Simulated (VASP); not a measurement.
Here is a VASP 6.6.1 calculation.

File INCAR:

```
ALGO = Normal
EDIFF = 1E-8
ENCUT = 500
GGA = RP
GGA_COMPAT = F
IBRION = 8
ISIF = 2
ISMEAR = 0
LASPH = T
LCHARG = F
LEPSILON = T
LREAL = F
LWAVE = F
NELM = 120
NSW = 1
PREC = Accurate
SIGMA = 0.01
```

KPOINTS

```
k-points
0
Gamma
  8 8 8
```

POSCAR

```
InP
1.0
    0.0000000000      3.0087820579      3.0087820579
    3.0087820579      0.0000000000      3.0087820579
    3.0087820579      3.0087820579      0.0000000000
In P
1 1
Direct
    0.0000000000      0.0000000000      0.0000000000
    0.7500000000      0.7500000000      0.7500000000
```

Potentials or basis: VASP PAW PBE potentials, release 64 (In_d, P).

Command:

```sh
$ cat potpaw_PBE.64/In_d/POTCAR potpaw_PBE.64/P/POTCAR > POTCAR
$ mpirun -np 1 vasp_std > vasp.out
```

(1) What does it give for the electronic dielectric tensor (diagonal)?

(2) Estimate the Born charges (mean of the diagonal).

(3) What does it give for the highest phonon frequency at Γ, LO-TO splitting left out?

## Answers

(1) 28.44.

(2) In +2.86; P -2.86 e.

(3) 274 cm⁻¹.

The RPBE phonon run behind this took 12 min of wall time on one MPI rank of Intel Xeon 8481C. The host was shared with other jobs, which can slow a run.
